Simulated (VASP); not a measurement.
## H3C2N: single point with PBE

System: H3C2N.

```
C N H
1.0
     8.05175    0.00000    0.00000
     0.00000    8.05175    0.00000
     0.00000    0.00000    8.05175
C N H
12 6 18
Cartesian
  3.4634 6.3601 4.3655
  2.8858 5.8696 5.6285
  1.9840 1.8475 6.1292
  1.2654 1.1667 5.1123
  0.2689 6.5998 0.6649
  -0.0851 5.8541 1.8489
  5.9581 0.4528 2.7376
  5.3960 1.3440 3.6729
  6.2579 4.0685 6.2674
  6.8025 3.0868 7.1595
  2.2428 2.6335 2.4895
  3.3438 3.4982 2.3862
  2.1477 5.3491 6.3941
  0.6914 0.5815 4.2839
  -0.2802 5.2752 2.8510
  5.0440 1.8484 4.6854
  7.3298 2.3515 7.8614
  4.2504 4.1657 2.1272
  4.1384 7.1549 4.5929
  3.9599 5.6542 3.7261
  2.6109 6.8176 3.8617
  1.6062 2.8108 6.3733
  1.8210 1.1626 7.0031
  3.0542 1.7836 5.9585
  0.0989 7.7149 0.7322
  1.3954 6.6322 0.5949
  -0.2236 6.1881 -0.3753
  5.3734 0.3762 1.7943
  6.9114 0.6841 2.3815
  6.0081 -0.5917 3.2113
  7.1487 4.5739 5.8966
  5.5520 3.6422 5.4996
  5.8318 4.9148 6.8914
  1.8399 2.4255 1.4908
  2.5652 1.7219 3.0361
  1.4549 3.1355 3.0898
```

```
Program             : VASP 6.6.1
Task                : single point
Functional          : PBE
Potentials or basis : VASP PAW PBE potentials, release 64 (C, N, H)
Cutoff              : 520 eV
k mesh              : 1 × 1 × 1
Occupations         : fermi-dirac, width 0.02 eV
Spin                : no spin polarisation
```

```json
{"Pressure": "0.6 GPa", "Largest force": "3.211 eV/Å", "Band gap on the k mesh": "5.91 eV"}
```

Forces on the atoms (eV/Å):
```
C   -0.824  0.614  1.305
C   -1.469 -1.581 -0.136
C    0.227 -2.035  1.358
C   -0.559 -0.179 -0.830
C    0.235  0.602 -2.237
C   -0.125 -0.213  0.698
C   -1.574 -2.492 -0.954
C   -0.303  0.936  3.057
C   -0.462  1.298  0.650
C   -1.156  1.132 -1.148
C   -1.030 -0.604  0.936
C    0.348  0.167 -0.783
N    1.526  0.967 -0.745
N   -0.027 -0.121  0.032
N    0.080  0.343 -0.743
N    0.110 -0.715 -2.030
N    1.077 -1.810  1.610
N    1.060  0.909 -0.060
H    0.768  0.827  0.163
H    0.175 -0.828 -0.124
H   -0.193  0.041 -0.378
H   -0.193  1.056  0.110
H    0.054  0.664 -0.041
H    0.440  0.456 -0.336
H   -0.634 -0.910  0.137
H   -0.801 -0.702 -0.315
H    1.302  0.887  2.564
H   -0.176 -0.006  0.433
H    1.879  0.791 -0.119
H   -0.024  1.210 -0.574
H    0.182 -0.006 -1.049
H    0.775  0.522  0.669
H   -0.295 -0.962 -0.463
H   -0.086 -0.183  0.064
H   -0.366  0.228 -0.460
H    0.058 -0.305 -0.261
```

Stress tensor (GPa, compression positive):
```
 1.65  0.22 -0.36
 0.22  1.00 -0.13
-0.36 -0.13 -0.79
```

Levels at points of the mesh, in eV from the valence-band top:
| k point | band 44 | band 45 | band 46 | band 47 | band 48 | band 49 | band 50 | band 51 | band 52 | band 53 |
| --- | --- | --- | --- | --- | --- | --- | --- | --- | --- | --- |
| (0.00, 0.00, 0.00) | -0.18 | -0.16 | -0.13 | -0.07 | 0.00 | 5.91 | 6.38 | 6.53 | 6.62 | 6.82 |

It took 84 s on 1 thread of Intel Xeon 8481C, on a shared host, peak memory 0.47 GiB.

Caveat: the k points lie up to 0.78 Å⁻¹ apart; the atoms stand as in a frame of molecular dynamics.
